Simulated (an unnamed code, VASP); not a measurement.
Two plane-wave programs on BaTe

File POSCAR:

```
BaTe
1.0
    5.9134911612      0.0000000000      0.0000000000
   -2.9567455806      5.1212335706      0.0000000000
    0.0000000000      0.0000000000      6.9314336478
Ba Te
2 2
Direct
    0.3333333333      0.6666666667      0.2500000000
    0.6666666667      0.3333333333      0.7500000000
    0.6666666667      0.3333333333      0.2500000000
    0.3333333333      0.6666666667      0.7500000000
```

INCAR.step1

```
SYSTEM = BaTe
PREC = Accurate
ENCUT = 520
ISMEAR = 0
SIGMA = 0.01
LREAL = .False.
LASPH = .True.
NELM = 60
NBANDS = 24
GGA = PE
ALGO = Normal
EDIFF = 1E-4
LWAVE = .True.
LCHARG = .False.
```

INCAR.step2

```
SYSTEM = BaTe
PREC = Accurate
ENCUT = 520
EDIFF = 1E-6
ISMEAR = 0
SIGMA = 0.01
LREAL = .False.
LASPH = .True.
NELM = 60
ALGO = Normal
ISIF = 2
LWAVE = .False.
LCHARG = .True.
METAGGA = R2SCAN
LMIXTAU = .True.
LELF = .True.
LVHAR = .True.
NBANDS = 24
ISTART = 1
```

The input KPOINTS:

```
Automatic mesh
0
Gamma
  6 6 4
  0 0 0
```

Input for the unnamed code:

```yaml
crystal:
  lattice:
    - [5.9134911612, 0.0, 0.0]
    - [-2.9567455806, 5.1212335706, 0.0]
    - [0.0, 0.0, 6.9314336478]
  atoms:
    - { symbol: Ba, position: [0.3333333333, 0.6666666667, 0.25] }
    - { symbol: Ba, position: [0.6666666667, 0.3333333333, 0.75] }
    - { symbol: Te, position: [0.6666666667, 0.3333333333, 0.25] }
    - { symbol: Te, position: [0.3333333333, 0.6666666667, 0.75] }
kpoints:
  mp_grid: { grid: [6, 6, 4] }
hamiltonian:
  xc: r2scan
scf:
  occupations: { method: fixed }
  n_extra_bands: 5
output:
  forces: true
  stress: true
  eigenvalues: true
```

Alike in both runs: task single point; functional r2SCAN; k mesh 6 × 6 × 4; no spin polarisation.

|  | VASP | unnamed code |
| --- | --- | --- |
| version | VASP 6.6.1 | unnamed code |
| potentials or method | VASP PAW PBE potentials, release 64 (Ba_sv, Te) | plane waves, PAW |
| plane-wave cutoff (eV) | 520 | 500 |
| occupations | gaussian, width 0.01 eV | fixed |
| valence electrons in the cell | 32 | 52 |

The unnamed code gave:

```
gap on the k mesh at the Fermi level (eV)                     : 2.26
pressure (GPa)                                                : 0.7
traceless stress, the component that is largest in VASP (GPa) : 0.15
```

**Question.** What did VASP give for the same quantities?

**Answer.** gap on the k mesh at the Fermi level (eV): 2.18; pressure (GPa): 1.0; traceless stress, the component that is largest in VASP (GPa): 0.21.

VASP's potentials were made for PBE, not for r2SCAN. VASP's potentials hold 32 valence electrons a cell and the unnamed code's 52, so a difference there can come from the potentials and not from the codes.

Spin-orbit coupling is off throughout.

Time and hardware:

- unnamed code: 11 s of wall time on 2 threads of an Arm Neoverse V1, started by `dft run input.yaml --threads 2 --pin off --max-ram 2764MiB --backend cpu --events-out ev --progress --plain --runs-dir out`.

Each time is that of a single run on a shared host, so it is rough. A run may also have computed things that aren't shown. The unnamed code was a development build. These times show the scale of the cost.
